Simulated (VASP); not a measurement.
# Au (P6_3/mmc) in VASP: further runs, part 2 of 2

VASP 6.6.1. Earlier steps stand in the parts before.

## (3) Electric field gradients, LDA

INCAR reads:

```
ALGO = Normal ; EDIFF = 1E-8
ENCUT = 400 ; GGA_COMPAT = False
ISIF = 2 ; ISMEAR = -1
LASPH = True ; LCHARG = False
LEFG = True ; LREAL = False
LWAVE = False ; NBANDS = 18
NELM = 120 ; PREC = Accurate
SIGMA = 0.05
```

KPOINTS reads:

```
k-points
0
Gamma
  18 18 10
```

POSCAR reads:

```
Au
1.0
    2.9000000000      0.0000000000      0.0000000000
   -1.4500000000      2.5114736710      0.0000000000
    0.0000000000      0.0000000000      4.8800000000
Au
2
Direct
    0.3333333333      0.6666666667      0.7500000000
    0.6666666667      0.3333333333      0.2500000000
```

Potentials or basis: VASP PAW LDA potentials, release 64 (Au).

Started as:

```bash
> cat potpaw_LDA.64/Au/POTCAR > POTCAR
> mpirun -np 1 vasp_std > vasp.out
```

OUTCAR:

```text
EDIFF = 1E-8
   ENCUT = 400
   ISIF = 2
   ISMEAR = -1
   LASPH = True
   LREAL = False
   NELM = 120
   PREC = Accurate

 ion  position               nearest neighbor table
   1  0.333  0.667  0.750-   2 2.96   2 2.96   2 2.96   2 2.96   2 2.96   2 2.96
   2  0.667  0.333  0.250-   1 2.96   1 2.96   1 2.96   1 2.96   1 2.96   1 2.96

  LATTYP: Found a hexagonal cell.
 ALAT       =     2.9000000000
 C/A-ratio  =     1.6827586207

  Lattice vectors:

 A1 = (   2.9000000000,   0.0000000000,   0.0000000000)
 A2 = (  -1.4500000000,   2.5114736710,   0.0000000000)
 A3 = (   0.0000000000,   0.0000000000,   4.8800000000)

Analysis of symmetry for initial positions (statically):
=====================================================================
 Subroutine PRICEL returns:
 Original cell was already a primitive cell.

 Routine SETGRP: Setting up the symmetry group for a
 hexagonal supercell.

 Subroutine GETGRP returns: Found 24 space group operations
 (whereof 12 operations were pure point group operations)
 out of a pool of 24 trial point group operations.

The static configuration has the point symmetry D_3d.
 The point group associated with its full space group is D_6h.

Analysis of symmetry for dynamics (positions and initial velocities):
=====================================================================
 Subroutine PRICEL returns:
 Original cell was already a primitive cell.

 Routine SETGRP: Setting up the symmetry group for a
 hexagonal supercell.

 Subroutine GETGRP returns: Found 24 space group operations
 (whereof 12 operations were pure point group operations)
 out of a pool of 24 trial point group operations.
[... 159 lines left out ...]
      1      -0.8900      2.00000
      2       1.5159      2.00000
      3       3.9223      2.00000
      4       4.2009      2.00000
      5       4.2009      2.00000
      6       4.4894      2.00000
[... 481 lines left out ...]
      5       4.4111      2.00000
      6       4.5174      2.00000
[... 10 lines left out ...]
     17      20.4924      0.00000
     18      23.0908      0.00000

 [... further k-points ...]

------------------------ aborting loop because EDIFF is reached ----------------------------------------

  FORCE on cell =-STRESS in cart. coord.  units (eV):
  Direction    XX          YY          ZZ          XY          YZ          ZX
  --------------------------------------------------------------------------------------
  -------------------------------------------------------------------------------------
  Total       -2.3105444     -2.3105444     -2.2416409      0.0000000     -0.0000000      0.0000000
  in kB     -104.1545976   -104.1545976   -101.0485729      0.0000000     -0.0000000      0.0000000
  external PRESSURE =    -103.1192560 kB  Pullay stress =       0.0000000 kB

 VOLUME and BASIS-vectors are now :
 -----------------------------------------------------------------------------
  energy-cutoff  :      400.00
  volume of cell :       35.54
      direct lattice vectors                 reciprocal lattice vectors
     2.900000000  0.000000000  0.000000000     0.344827586  0.199086300  0.000000000
    -1.450000000  2.511473671  0.000000000     0.000000000  0.398172599  0.000000000
     0.000000000  0.000000000  4.880000000     0.000000000  0.000000000  0.204918033

 POSITION                                       TOTAL-FORCE (eV/Angst)
 -----------------------------------------------------------------------------------
     -0.00000      1.67432      3.66000        -0.000000      0.000000      0.000000
      1.45000      0.83716      1.22000         0.000000     -0.000000      0.000000
 -----------------------------------------------------------------------------------
    total drift:                                0.000000     -0.000000      0.000000

  FREE ENERGIE OF THE ION-ELECTRON SYSTEM (eV)
  ---------------------------------------------------
  free  energy   TOTEN  =        -8.7964852496 eV

  energy  without entropy=       -8.7889873769  energy(sigma->0) =       -8.79273631

 Electric field gradients (V/A^2)
---------------------------------------------------------------------
 ion       V_xx      V_yy      V_zz      V_xy      V_xz      V_yz
---------------------------------------------------------------------
   1     -12.044   -12.045    24.089    -0.000     0.000    -0.000
   2     -12.044   -12.045    24.089    -0.000    -0.000     0.000
---------------------------------------------------------------------

 Electric field gradients after diagonalization (V/A^2)
 (convention: |V_zz| > |V_xx| > |V_yy|)
----------------------------------------------------------------------
 ion       V_xx      V_yy      V_zz     asymmetry (V_yy - V_xx)/ V_zz
----------------------------------------------------------------------
   1     -12.045   -12.044    24.089       0.000
   2     -12.045   -12.044    24.089       0.000
----------------------------------------------------------------------

           NMR quadrupolar parameters

 Cq : quadrupolar parameter    Cq=e*Q*V_zz/h
 eta: asymmetry parameters     (V_yy - V_xx)/ V_zz
 Q  : nuclear electric quadrupole moment in mb (millibarn)
----------------------------------------------------------------------
 ion       Cq(MHz)       eta       Q (mb)
----------------------------------------------------------------------
   1       0.058       0.000       1.000
   2       0.058       0.000       1.000
----------------------------------------------------------------------
```

OSZICAR:

```text
N       E                     dE             d eps       ncg     rms          rms(c)
DAV:   1     0.100356150842E+03    0.10036E+03   -0.99661E+03  8056   0.955E+02
DAV:   2    -0.777978322515E+01   -0.10814E+03   -0.10298E+03  8526   0.227E+02
DAV:   3    -0.945238778496E+01   -0.16726E+01   -0.16634E+01  9476   0.286E+01
DAV:   4    -0.945923679430E+01   -0.68490E-02   -0.68484E-02  8760   0.197E+00
DAV:   5    -0.945929992383E+01   -0.63130E-04   -0.63128E-04  9004   0.198E-01    0.119E+01
DAV:   6    -0.883833687934E+01    0.62096E+00   -0.12247E+00  8232   0.997E+00    0.762E+00
DAV:   7    -0.880206268065E+01    0.36274E-01   -0.76911E-02  8912   0.243E+00    0.351E+00
DAV:   8    -0.879649027865E+01    0.55724E-02   -0.64610E-03  8356   0.697E-01    0.342E-01
DAV:   9    -0.879648241529E+01    0.78634E-05   -0.37782E-05  8952   0.552E-02    0.130E-02
DAV:  10    -0.879648520639E+01   -0.27911E-05   -0.13867E-06  8870   0.108E-02    0.304E-03
DAV:  11    -0.879648524606E+01   -0.39668E-07   -0.10737E-07  9258   0.245E-03    0.676E-04
DAV:  12    -0.879648524958E+01   -0.35272E-08   -0.12122E-09  4686   0.288E-04
   1 F= -.87964852E+01 E0= -.87927363E+01  d E =-.749787E-02
```

Wall time 32 s (1 thread of Intel Xeon 8259CL, shared host); peak memory 0.19 GiB.

Results:

* Free energy: -8.7965 eV
* Pressure: -10.3 GPa
* Band gap on the k mesh: zero (bands 11 and 12 overlap by 6.62 eV)
* Largest electric field gradient by atom: Au +24.1 V/Å²

Electric field gradients, principal values (V/Å²):
| atom | least | middle | greatest (by size) |
| --- | --- | --- | --- |
| 1 Au | -12.044 | -12.045 | 24.089 |
| 2 Au | -12.044 | -12.045 | 24.089 |

Caveat: the cell stands under tension; without QUAD_EFG the Cq values of the log hold for a quadrupole moment of 1 mb, not for the nuclei; spin-orbit coupling is left out, which moves the levels of the heavy elements.
